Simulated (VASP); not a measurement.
Write the native input for VASP 6.6.1 that does the following.

```yaml
Task: single point
Functional: PBE
Potentials_or_basis: VASP PAW PBE potentials, release 64 (Mg, Zr_sv, N)
Cutoff: 600 eV
k_mesh: 4 × 4 × 5
Occupations: gaussian, width 0.2 eV
Spin: no spin polarisation
Dipole_correction: no
Further_INCAR_settings: ALGO = Normal; EDIFF = 1e-06; NBANDS = 23
```

The structure of Mg3ZrN2 lies in POSCAR:

```
Mg3ZrN2
1.0
    5.5181707871     -0.0000000028      0.0000000000
   -2.7590853911      4.7788760855      0.0000000000
    0.0000000000      0.0000000000      3.0956849309
Mg Zr N
3 1 2
Direct
    0.5000000000      0.0000000000      0.5000000000
    0.5000000000      0.5000000000      0.5000000000
    0.0000000000      0.5000000000      0.5000000000
    0.0000000000      0.0000000000      0.0000000000
    0.3333333333      0.6666666667      0.0000000000
    0.6666666667      0.3333333333      0.0000000000
```

The cell was generated, and may not be a known phase.

These files were run (other wordings do the same):

INCAR

```
ALGO = Normal
EDIFF = 1E-6
ENCUT = 600
GGA = PE
GGA_COMPAT = F
ISIF = 2
ISMEAR = 0
LASPH = T
LCHARG = F
LREAL = F
LWAVE = F
NBANDS = 23
NELM = 120
PREC = Accurate
SIGMA = 0.2
```

KPOINTS

```
k-points
0
Gamma
  4 4 5
```

Potentials or basis: VASP PAW PBE potentials, release 64 (Mg, Zr_sv, N).

The run is started by

```sh
$ cat potpaw_PBE.64/Mg/POTCAR potpaw_PBE.64/Zr_sv/POTCAR potpaw_PBE.64/N/POTCAR > POTCAR
$ mpirun -np 1 vasp_std > vasp.out
```

Results of the run:

```yaml
Pressure: -0.3 GPa
Band_gap_on_the_k_mesh: zero (bands 14 and 15 overlap by 0.48 eV)
```

Caveat: the k points lie up to 0.41 Å⁻¹ apart.

Wall time 42 s on 1 thread of Intel(R) Xeon(R) Processor (Emerald Rapids) (shared host), peak memory 0.25 GiB.
